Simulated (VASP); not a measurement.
The system is Hf5H2.

```
Hf H
1.0
     3.15000    0.00000    0.00000
    -1.57500    2.72798    0.00000
     0.00000    0.00000   25.20000
Hf H
10 4
Direct
  0.33333 0.66667 0.05000
  0.66667 0.33333 0.15000
  0.33333 0.66667 0.45000
  0.66667 0.33333 0.35000
  0.33333 0.66667 0.25000
  0.66667 0.33333 0.95000
  0.33333 0.66667 0.85000
  0.66667 0.33333 0.55000
  0.33333 0.66667 0.65000
  0.66667 0.33333 0.75000
  0.00000 0.00000 0.10000
  0.00000 0.00000 0.40000
  0.00000 0.00000 0.90000
  0.00000 0.00000 0.60000
```

| Quantity | Value |
| --- | --- |
| Program | VASP 6.6.1 |
| Task | relaxation of cell and atoms |
| Functional | PBE |
| Potentials or basis | VASP PAW PBE potentials, release 64 (Hf_pv, H) |
| Cutoff | 600 eV |
| k mesh | 6 × 6 × 1 |
| Occupations | gaussian, width 0.2 eV |
| Spin | no spin polarisation |

At the start: pressure 8.4 GPa; volume 15.47 Å³/atom.

Problem. How do energy, volume and symmetry change on relaxing?

Solution. Over 5 steps the energy falls by 32.7 meV/atom and the volume is 16.44 Å³/atom (+6.3 %); space group P6_3/mmc (No. 194, to 0.1 Å) before and after.

Step by step:
| step | energy change (eV) | largest force (eV/Å) | pressure (GPa) | volume (Å³) |
| --- | --- | --- | --- | --- |
| 1 | 0.0000 | 0.6843 | 8.41 | 216.55 |
| 2 | -0.2189 | 0.1340 | -5.64 | 243.00 |
| 3 | -0.4227 | 0.3067 | -0.45 | 231.64 |
| 4 | -0.4493 | 0.1602 | -0.16 | 230.89 |
| 5 | -0.4582 | 0.0448 | 0.16 | 230.17 |

Final structure:
```
Hf H
1.0
     3.21366    0.00000    0.00000
    -1.60683    2.78311    0.00000
     0.00000    0.00000   25.73523
Hf H
10 4
Cartesian
  0.0000 1.8554 1.2387
  1.6068 0.9277 3.9043
  0.0000 1.8554 11.6289
  1.6068 0.9277 8.9633
  0.0000 1.8554 6.4338
  1.6068 0.9277 24.4966
  0.0000 1.8554 21.8309
  1.6068 0.9277 14.1063
  0.0000 1.8554 16.7720
  1.6068 0.9277 19.3014
  0.0000 0.0000 2.5767
  0.0000 0.0000 10.2909
  0.0000 0.0000 23.1585
  0.0000 0.0000 15.4443
```

Caveat: the k points lie up to 0.38 Å⁻¹ apart in the final cell, too coarse for converged energies and pressures of a metal; the relaxation stopped at a loose force limit of 0.08 eV/Å, so its end isn't a converged minimum.

Cost: the PBE cell relaxation behind this (14 atoms in its input) took 13 min (wall time) on one MPI rank of Intel Xeon 6975P-C (Granite Rapids). Launch command: `mpirun -np 1 vasp_std > vasp.out`. The host was shared with other jobs, which can slow a run.
